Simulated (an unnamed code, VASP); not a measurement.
## Te2Pt: VASP beside the unnamed code

```
Te Pt
1.0
     4.08000    0.00000    0.00000
    -2.04000    3.53338    0.00000
     0.00000    0.00000   31.43839
Te Pt
2 1
Direct
  0.66667 0.33333 0.45754
  0.33333 0.66667 0.54246
  0.00000 0.00000 0.50000
```

Alike in both runs: task single point; functional PBE; dispersion D3(BJ); k mesh 9 × 9 × 1; occupations gaussian, width 0.02 eV; no spin polarisation.

```csv
,VASP,unnamed code
version,VASP 6.6.1,unnamed code
potentials or method,"VASP PAW PBE potentials, release 64 (Te, Pt)","scalar-relativistic, plane waves, PAW"
plane-wave cutoff (eV),400,420
valence electrons in the cell,22,50
```

```tsv
	VASP	unnamed code	unnamed code less VASP
gap on the k mesh at the Fermi level (eV)	0.78	0.79	+0.012
least direct gap on the mesh (eV)	0.84	0.85	+0.018
rms of the force components (eV/Å)	0.086	0.095	+0.0083
```

VASP's potentials hold 22 valence electrons a cell and the unnamed code's 50, so a difference there can come from the potentials and not from the codes.

Spin-orbit coupling is off throughout.

How long it took:

- unnamed code: 9.1 s of wall time on 1 thread of an Arm Neoverse V2, started by `dft run input.yaml --threads 1 --pin off --max-ram 3072MiB --backend cpu --events-out ev --progress --plain --runs-dir out`.

Each time is that of a single run on a host shared with other jobs, which can slow it. A run may also have computed things that aren't shown. The unnamed code was a development build.
